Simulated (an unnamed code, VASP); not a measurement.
**Two plane-wave programs on CdS**

```xyz
2
Lattice="0.0000 2.7143 2.7143 2.7143 0.0000 2.7143 2.7143 2.7143 0.0000" Properties=species:S:1:pos:R:3 pbc="T T T"
Cd    0.0000    0.0000    0.0000
S     2.7143    2.7143    2.7143
```

Alike in both runs: task single point; functional r2SCAN; dispersion rVV10; k mesh 10 × 10 × 10; occupations fermi-dirac, width 0.03 eV; no spin polarisation.

|  | VASP | unnamed code |
| --- | --- | --- |
| version | VASP 6.6.1 | unnamed code |
| potentials or method | VASP PAW PBE potentials, release 64 (Cd_sv_GW, S) | plane waves, PAW |
| plane-wave cutoff (eV) | 700 | 500 |
| valence electrons in the cell | 26 | 26 |

|  | VASP | unnamed code | unnamed code less VASP |
| --- | --- | --- | --- |
| pressure (GPa) | 0.0 | 0.0 | +0.02 |

VASP's potentials were made for PBE, not for r2SCAN.

How long it took:

|  | VASP | unnamed code |
| --- | --- | --- |
| wall time | not given | 3.1 s |
| run on | 1 core | 2 threads |
| processor | Intel Xeon Platinum 8375C (Ice Lake) | Arm Neoverse V2 |
| launch command | `mpirun -np 1 vasp_std > vasp.out` | `dft run input.yaml --threads 2 --pin off --max-ram 2211MiB --backend cpu --events-out ev --progress --plain --runs-dir out` |

Each run was timed once on a shared host, so it is rough. A run may also have computed things that aren't shown. The unnamed code was a development build.
